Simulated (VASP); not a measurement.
Write the native input for VASP 6.6.1 that does the following.

* Task: single point
* Functional: LDA
* Potentials or basis: VASP PAW LDA potentials, release 64 (Ga_d, P)
* Cutoff: 500 eV
* k mesh: 10 × 10 × 10
* Occupations: gaussian, width 0.01 eV
* Spin: no spin polarisation
* Dipole correction: no
* Further INCAR settings: ALGO = Normal; EDIFF = 1e-06; NBANDS = 16

The structure of GaP lies in POSCAR:

```
GaP
1.0
    0.0000000000      2.5129852108      2.5129852108
    2.5129852108      0.0000000000      2.5129852108
    2.5129852108      2.5129852108      0.0000000000
Ga P
1 1
Direct
    0.0000000000      0.0000000000      0.0000000000
    0.7500000000      0.7500000000      0.7500000000
```

The input as run:

INCAR

```
SYSTEM = GaP
ALGO = Normal ; EDIFF = 1E-6
ENCUT = 500 ; GGA = CA
GGA_COMPAT = .FALSE. ; ISIF = 2
ISMEAR = 0 ; LASPH = .TRUE.
LCHARG = .FALSE. ; LREAL = .FALSE.
LWAVE = .FALSE. ; NBANDS = 16
NELM = 120 ; PREC = Accurate
SIGMA = 0.01
```

KPOINTS

```
k-points
0
G
  10 10 10
  0 0 0
```

Potentials or basis: VASP PAW LDA potentials, release 64 (Ga_d, P).

Command:

```console
$ cat potpaw_LDA.64/Ga_d/POTCAR potpaw_LDA.64/P/POTCAR > POTCAR
$ mpirun -np 1 vasp_std > vasp.out
```

It gave:

```json
{
 "Pressure": "30.1 GPa",
 "Band gap on the k mesh": "0.91 eV (least direct gap 3.62 eV)"
}
```

Caveat: the cell stands under pressure.

It took 41 s on 1 thread of Intel Xeon 8481C, on a shared host, peak memory 0.15 GiB.
